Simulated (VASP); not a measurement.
# PrWCl2 (P6/mmm) in VASP: further runs

The runs below take PrWCl2 through relaxation of cell and atoms, with PBE.

Everything below comes from runs of VASP 6.6.1. Logs are shortened: lines on timing, memory, paths and dates and some standing lists are left out, and cuts for length are marked.

## Step 1: The cell of the first run

The structure is hexagonal, space group P6/mmm (No. 191). The conventional cell has a = 4.750 Å, b = 4.750 Å, c = 5.393 Å, α = 90.00°, β = 90.00°, γ = 120.00°. Within 3.6 Å of Pr (site symmetry 6/mmm) lie 2 W at 2.70 Å. W (site symmetry 6/mmm) has 2 Pr at 2.70 Å and 6 Cl at 2.74 Å within 3.6 Å. Within 3.6 Å of Cl (site symmetry -6m2) lie 3 W at 2.74 Å and 3 Cl at 2.74 Å.

The cell was generated, and may not be a known phase.

## Step 2: Relaxation of cell and atoms, PBE

INCAR

```
SYSTEM = PrWCl2
  ALGO = Normal
  EDIFF = 1E-7
  EDIFFG = -0.01
  ENCUT = 500
  GGA = PE
  GGA_COMPAT = .False.
  IBRION = 2
  ISIF = 3
  ISMEAR = 0
  LASPH = .True.
  LCHARG = .False.
  LMAXMIX = 6
  LREAL = .False.
  LWAVE = .False.
  NELM = 200
  NELMIN = 4
  NSW = 100
  PREC = Accurate
  SIGMA = 0.1
```

KPOINTS

```
k-points
0
Gamma
  12 12 10
  0 0 0
```

POSCAR

```
PrWCl2
1.0
    4.7502393192      0.0000000000      0.0000000000
   -2.3751196596      4.1138279245      0.0000000000
    0.0000000000      0.0000000000      5.3933339397
Pr W Cl
1 1 2
Direct
    0.0000000000      0.0000000000      0.0000000000
    0.0000000000      0.0000000000      0.5000000000
    0.3333333333      0.6666666667      0.5000000000
    0.6666666667      0.3333333333      0.5000000000
```

Potentials or basis: VASP PAW PBE potentials, release 64 (Pr_3, W_sv, Cl), 4f in core.

Run with:

```console
> cat potpaw_PBE.64/Pr_3/POTCAR potpaw_PBE.64/W_sv/POTCAR potpaw_PBE.64/Cl/POTCAR > POTCAR
> mpirun -np 1 vasp_std > vasp.out
```

OUTCAR:

```text
SYSTEM = PrWCl2
   EDIFF = 1E-7
   EDIFFG = -0.01
   ENCUT = 500
   GGA = PE
   IBRION = 2
   ISIF = 3
   ISMEAR = 0
   LASPH = .True.
   LREAL = .False.
   NELM = 200
   NELMIN = 4
   NSW = 100
   PREC = Accurate

 ion  position               nearest neighbor table
   1  0.000  0.000  0.000-   2 2.70   2 2.70
   2  0.000  0.000  0.500-   1 2.70   1 2.70   4 2.74   3 2.74   4 2.74   3 2.74   4 2.74   3 2.74

   3  0.333  0.667  0.500-   2 2.74   2 2.74   2 2.74
   4  0.667  0.333  0.500-   2 2.74   2 2.74   2 2.74

  LATTYP: Found a hexagonal cell.
 ALAT       =     4.7502393192
 C/A-ratio  =     1.1353815202

  Lattice vectors:

 A1 = (   4.7502393192,   0.0000000000,   0.0000000000)
 A2 = (  -2.3751196596,   4.1138279245,   0.0000000000)
 A3 = (   0.0000000000,   0.0000000000,   5.3933339397)

Analysis of symmetry for initial positions (statically):
=====================================================================
 Subroutine PRICEL returns:
 Original cell was already a primitive cell.

 Routine SETGRP: Setting up the symmetry group for a
 hexagonal supercell.

 Subroutine GETGRP returns: Found 24 space group operations
 (whereof 24 operations were pure point group operations)
 out of a pool of 24 trial point group operations.

The static configuration has the point symmetry D_6h.

Analysis of symmetry for dynamics (positions and initial velocities):
=====================================================================
 Subroutine PRICEL returns:
 Original cell was already a primitive cell.

 Routine SETGRP: Setting up the symmetry group for a
 hexagonal supercell.

 Subroutine GETGRP returns: Found 24 space group operations
 (whereof 24 operations were pure point group operations)
 out of a pool of 24 trial point group operations.

The dynamic configuration has the point symmetry D_6h.

 Subroutine INISYM returns: Found 24 space group operations
 (whereof 24 operations are pure point group operations),
 and found     1 'primitive' translations

----------------------------------------------------------------------------------------

                                     Primitive cell

  volume of cell :     105.3947

  direct lattice vectors                    reciprocal lattice vectors
     4.750239319  0.000000000  0.000000000     0.210515709  0.121541301  0.000000000
    -2.375119660  4.113827924  0.000000000     0.000000000  0.243082603  0.000000000
     0.000000000  0.000000000  5.393333940     0.000000000  0.000000000  0.185414071

  length of vectors
     4.750239319  4.750239319  5.393333940     0.243082603  0.243082603  0.185414071

  position of ions in fractional coordinates (direct lattice)
     0.000000000  0.000000000  0.000000000
     0.000000000  0.000000000  0.500000000
     0.333333333  0.666666667  0.500000000
     0.666666667  0.333333333  0.500000000

  ion indices of the primitive-cell ions
   primitive index   ion index
                 1           1
                 2           2
                 3           3
                 4           4

----------------------------------------------------------------------------------------

 KPOINTS: k-points

Automatic generation of k-mesh.
 Grid dimensions read from file:
 generate k-points for:   12   12   10

 Generating k-lattice:

  Cartesian coordinates                     Fractional coordinates (reciprocal lattice)
     0.017542976  0.010128442  0.000000000     0.083333333  0.000000000  0.000000000
     0.000000000  0.020256884  0.000000000     0.000000000  0.083333333  0.000000000
     0.000000000  0.000000000  0.018541407     0.000000000  0.000000000  0.100000000

  Length of vectors
     0.020256884  0.020256884  0.018541407

  Shift w.r.t. Gamma in fractional coordinates (k-lattice)
     0.000000000  0.000000000  0.000000000

 Subroutine IBZKPT returns following result:
 ===========================================

 Found    114 irreducible k-points:

 Following reciprocal coordinates:
            Coordinates               Weight
  0.000000  0.000000  0.000000      1.000000
  0.083333  0.000000  0.000000      6.000000
  0.166667  0.000000  0.000000      6.000000
  0.250000  0.000000  0.000000      6.000000
  0.333333  0.000000  0.000000      6.000000
  0.416667  0.000000  0.000000      6.000000
[... 16 lines left out ...]
  0.250000  0.000000  0.100000     12.000000
  0.333333  0.000000  0.100000     12.000000
 [... further k-points ...]
   k-points           NKPTS =    114   k-points in BZ     NKDIM =    114   number of bands    NBANDS=     23
   number of dos      NEDOS =    301   number of ions     NIONS =      4
   total plane-waves  NPLWV =  51840
   dimension x,y,z NGX =    36 NGY =   36 NGZ =   40
   dimension x,y,z NGXF=    72 NGYF=   72 NGZF=   80
   ions per type =               1   1   2
   NGX,Y,Z   is equivalent  to a cutoff of  12.60, 12.60, 12.33 a.u.
   NGXF,Y,Z  is equivalent  to a cutoff of  25.20, 25.20, 24.66 a.u.
 SYSTEM =  PrWCl2
   PREC   = accura    normal or accurate (medium, high low for compatibility)
   ISTART =      0    job   : 0-new  1-cont  2-samecut
   ICHARG =      2    charge: 1-file 2-atom 10-const
   ISPIN  =      1    spin polarized calculation?
   LNONCOLLINEAR =      F non collinear calculations
   LSORBIT =      F    spin-orbit coupling
   LASPH  =      T    aspherical Exc in radial PAW
   ENCUT  =  500.0 eV  36.75 Ry    6.06 a.u.   8.66  8.66  9.83*2*pi/ulx,y,z
   NELM   =    200;   NELMIN=  4; NELMDL= -5     # of ELM steps
   EDIFF  = 0.1E-06   stopping-criterion for ELM
   LREAL  =      F    real-space projection
   EDIFFG = -.1E-01   stopping-criterion for IOM
   NSW    =    100    number of steps for IOM
   IBRION =      2    ionic relax: 0-MD 1-quasi-New 2-CG
   NFREE  =      1    steps in history (QN), initial steepest desc. (CG)
   ISIF   =      3    stress and relaxation
   ISYM   =      2    0-nonsym 1-usesym 2-fastsym
   POTIM  = 0.5000    time-step for ionic-motion
   TEBEG  =    0.0;   TEEND  =   0.0 temperature during run
   PSTRESS=    0.0 pullay stress
   NELECT =      39.0000    total number of electrons
   NUPDOWN=      -1.0000    fix difference up-down
   EMIN   =  10.00;   EMAX   =-10.00  energy-range for DOS
   EFERMI =   0.00;   METHOD = LEGACY
   ISMEAR =     0;   SIGMA  =   0.10  broadening in eV -4-tet -1-fermi 0-gaus
   EFERMI_NEDOS =   21; number of points for ismear=-14 and -15
   IALGO  =     38    algorithm
   IMIX   =      4    mixing-type and parameters
     AMIX     =   0.40;   BMIX     =  1.00
     AMIX_MAG =   1.60;   BMIX_MAG =  1.00
  volume/ion in A,a.u.               =      26.35       177.81
  Fermi-wavevector in a.u.,A,eV,Ry     =   1.175322  2.221036 18.794828  1.381381
  Thomas-Fermi vector in A             =   2.311704
   LORBIT       =      0    0 simple, 1 ext, 2 COOP (PROOUT), +10 PAW based schemes
   GGA     = PE    functional components
   LHFCALC =     F    Hartree Fock is set to
   AEXX    =    0.0000 exact exchange contribution
   IVDW    =     0    specifies the selected vdW correction
   LEPSILON=     F    determine dielectric tensor
   LRPA    =     F    only Hartree local field effects (RPA)
 conjugate gradient relaxation of ions
 non-spin polarized calculation
 Gauss-broadening in eV      SIGMA  =   0.10
  energy-cutoff  :      500.00
  volume of cell :      105.39
 maximum number of plane-waves:      2720
 NGX is ok and might be reduce to    36

--------------------------------------- Ionic step        1  -------------------------------------------

 number of electron      39.0000000 magnetization

 Free energy of the ion-electron system (eV)
  ---------------------------------------------------
  ext. energy  EPLUGINS =         0.00000000
  ---------------------------------------------------
  free energy    TOTEN  =       -18.80889706 eV

  energy without entropy =      -18.79227933  energy(sigma->0) =      -18.80058819

------------------------ aborting loop because EDIFF is reached ----------------------------------------

  FORCE on cell =-STRESS in cart. coord.  units (eV):
  Direction    XX          YY          ZZ          XY          YZ          ZX
  --------------------------------------------------------------------------------------
  -------------------------------------------------------------------------------------
  Total       -0.4323698     -0.4323698      1.1479424      0.0000000      0.0000000      0.0000000
  in kB       -6.5727492     -6.5727492     17.4506553      0.0000000      0.0000000      0.0000000
  external PRESSURE =       1.4350523 kB  Pullay stress =       0.0000000 kB
[... 175 lines left out ...]
  energy  without entropy=      -18.8071420119  energy(sigma->0) =      -18.81582576

--------------------------------------- Ionic step        6  -------------------------------------------

 number of electron      39.0000008 magnetization

 Free energy of the ion-electron system (eV)
  ---------------------------------------------------
  ext. energy  EPLUGINS =         0.00000000
  ---------------------------------------------------
  free energy    TOTEN  =       -18.82455828 eV

  energy without entropy =      -18.80720341  energy(sigma->0) =      -18.81588085

 E-fermi :   5.1926     XC(G=0):  -9.5117

 val. band max:        5.1879609401   @ k =   0.1667   0.1667   0.4000
 cond. band min:       5.1954263466   @ k =   0.2500   0.0833   0.4000
 fundamental gap:      0.0074654065
 Fermi energy:         5.1926306282

 k-point     1 :       0.0000    0.0000    0.0000
  band No.  band energies     occupation
      1     -69.0234      2.00000
      2     -33.5117      2.00000
      3     -33.5117      2.00000
      4     -32.8293      2.00000
      5     -31.7428      2.00000
      6     -13.7893      2.00000
[... 613 lines left out ...]
     22       6.1234      0.00000
     23       6.8804      0.00000

 [... further k-points ...]

------------------------ aborting loop because EDIFF is reached ----------------------------------------

  FORCE on cell =-STRESS in cart. coord.  units (eV):
  Direction    XX          YY          ZZ          XY          YZ          ZX
  --------------------------------------------------------------------------------------
  -------------------------------------------------------------------------------------
  Total        0.0010534      0.0010534     -0.0032519      0.0000000      0.0000000      0.0000000
  in kB        0.0160271      0.0160271     -0.0494766      0.0000000      0.0000000      0.0000000
  external PRESSURE =      -0.0058075 kB  Pullay stress =       0.0000000 kB
[... 19 lines left out ...]
  FREE ENERGIE OF THE ION-ELECTRON SYSTEM (eV)
  ---------------------------------------------------
  free  energy   TOTEN  =       -18.8245582807 eV

  energy  without entropy=      -18.8072034135  energy(sigma->0) =      -18.81588085

 reached required accuracy - stopping structural energy minimisation
```

It took 9.3 min on 1 thread of AMD EPYC 9R45 (Zen 5), shared host; peak memory 0.4 GiB.

Results:

* Free energy: -18.8246 eV
* Relaxed volume: 26.33 Å³/atom
* Relaxed cell: a = 4.701 Å, b = 4.701 Å, c = 5.503 Å, α = 90.00°, β = 90.00°, γ = 120.00°
* Space group after relaxing (to 0.1 Å): P6/mmm (No. 191)
* Energy gained by relaxing: 3.9 meV/atom
* Ionic steps: 6
* Pressure after relaxing: 0.0 GPa
* Band gap on the k mesh: zero (an odd number of electrons rules out a gap without spin polarisation)

The path:
| step | energy change (eV) | largest force (eV/Å) | pressure (GPa) | volume (Å³) |
| --- | --- | --- | --- | --- |
| 1 | 0.0000 | 0.0000 | 0.14 | 105.39 |
| 2 | -0.0133 | 0.0000 | -0.16 | 105.74 |
| 3 | -0.0150 | 0.0000 | -0.31 | 105.94 |
| 4 | -0.0151 | 0.0000 | -0.29 | 105.92 |
| 5 | -0.0156 | 0.0000 | 0.08 | 105.13 |
| 6 | -0.0157 | 0.0000 | 0.00 | 105.30 |

Final structure:
```yaml
crystal:
  lattice:
    - [4.70071, 0.00000, 0.00000]
    - [-2.35036, 4.07094, 0.00000]
    - [0.00000, 0.00000, 5.50281]
  atoms:
    - { symbol: Pr, position: [0.00000, 0.00000, 0.00000] }
    - { symbol: W, position: [0.00000, 0.00000, 0.50000] }
    - { symbol: Cl, position: [0.33333, 0.66667, 0.50000] }
    - { symbol: Cl, position: [0.66667, 0.33333, 0.50000] }
```

Levels at points of the mesh, in eV from the Fermi level:
```csv
k point,band 17,band 18,band 19,band 20,band 21,band 22,band 23
"(0.00, 0.00, 0.00)",-2.90,-1.81,-1.81,-1.52,1.10,1.19,1.19
"(0.50, 0.00, 0.00)",-2.63,-2.07,-0.64,-0.64,0.01,1.41,1.71
"(0.00, 0.00, 0.50)",-0.60,-0.60,-0.30,0.73,0.81,0.81,0.96
"(0.50, 0.00, 0.50)",-0.88,-0.37,0.37,0.40,0.72,0.93,1.17
```

Caveat: spin-orbit coupling is left out, which moves the levels of the heavy elements; the 4f electrons are frozen in the core, so they carry no moment and show no levels; an odd number of electrons without spin polarisation forces a metal; a magnetic or distorted state may lie lower; the run has no spin polarisation. Spin polarisation is off, so any magnetic state and its effect on volume and gap are missing.

(Continued in part 2 of 2.)
